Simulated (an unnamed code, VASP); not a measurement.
K3Zr2S: VASP beside the unnamed code

INCAR

```
  PREC = Accurate
  ENCUT = 600
  EDIFF = 1E-6
  ISMEAR = 0
  SIGMA = 0.1
  LREAL = False
  LASPH = True
  NELM = 80
  ALGO = Normal
  ISIF = 3
  LWAVE = False
  LCHARG = False
  GGA = PE
  IBRION = 2
  NSW = 90
  EDIFFG = -0.04
```

KPOINTS

```
Automatic mesh
0
Gamma
  6 6 2
```

File POSCAR:

```
K3Zr2S
1.0
    4.6602338900      0.0000000000      0.0000000000
   -2.3301169400      4.0358809300      0.0000000000
    0.0000000000      0.0000000000      9.2582692300
K Zr S
3 2 1
Direct
    0.3333333300      0.6666666700      0.5000000000
    0.6666666700      0.3333333300      0.0000000000
    0.6666666700      0.3333333300      0.5000000000
    0.0000000000      0.0000000000      0.2450700000
    0.0000000000      0.0000000000      0.7549300000
    0.3333333300      0.6666666700      0.0000000000
```

Input for the unnamed code:

```yaml
crystal:
  lattice:
    - [4.66023389, 0.0, 0.0]
    - [-2.33011694, 4.03588093, 0.0]
    - [0.0, 0.0, 9.25826923]
  atoms:
    - { symbol: K, position: [0.33333333, 0.66666667, 0.5] }
    - { symbol: K, position: [0.66666667, 0.33333333, 0.0] }
    - { symbol: K, position: [0.66666667, 0.33333333, 0.5] }
    - { symbol: Zr, position: [0.0, 0.0, 0.24507] }
    - { symbol: Zr, position: [0.0, 0.0, 0.75493] }
    - { symbol: S, position: [0.33333333, 0.66666667, 0.0] }
basis:
  ecutwfc: 420
kpoints:
  mp_grid: { grid: [6, 6, 2] }
hamiltonian:
  xc: pbe
scf:
  occupations: { method: gaussian, width: 0.1 }
  lower_state_search: "off"
output:
  forces: true
  stress: true
  eigenvalues: true
relax:
  adjacent_minimum: "off"
  f_tol: 0.04
  max_steps: 70
  cell: { stress_tol: 0.4 }
```

Alike in both runs: task relaxation of cell and atoms; functional PBE; k mesh 6 × 6 × 2; occupations gaussian, width 0.1 eV; no spin polarisation.

|  | VASP | unnamed code |
| --- | --- | --- |
| version | VASP 6.6.1 | unnamed code |
| potentials or method | VASP PAW PBE potentials, release 64 (K_sv, Zr_sv, S) | scalar-relativistic, plane waves, PAW |
| plane-wave cutoff (eV) | 600 | 420 |
| valence electrons in the cell | 57 | 57 |

The unnamed code gave:

```
gap on the k mesh at the Fermi level, each at its own relaxed structure (eV)  : none
relaxed volume (Å³/atom)                                                      : 34.38
relaxed length of the cell vector where the two differ most in proportion (Å) : 7.904
```

Task: Which values does VASP return?

Result: gap on the k mesh at the Fermi level, each at its own relaxed structure (eV): none; relaxed volume (Å³/atom): 33.45; relaxed length of the cell vector where the two differ most in proportion (Å): 6.362.

A gap of «none» marks a metal or a gap that the smearing closes. One of these differences is far larger than is usual between the two programs; its cause wasn't traced.

Noted on VASP's run: the volume moved by over 15 %.

Cost of the runs:

- unnamed code: 70 s of wall time on 1 thread of an Arm Neoverse V2, started by `dft run input.yaml --threads 1 --pin off --max-ram 2560MiB --backend cpu --events-out ev --progress --plain --runs-dir out`.

Each time is that of a single run on a host shared with other jobs, which can slow it. The unnamed code's time covers its whole relaxation, of 11 steps. The unnamed code was a development build.
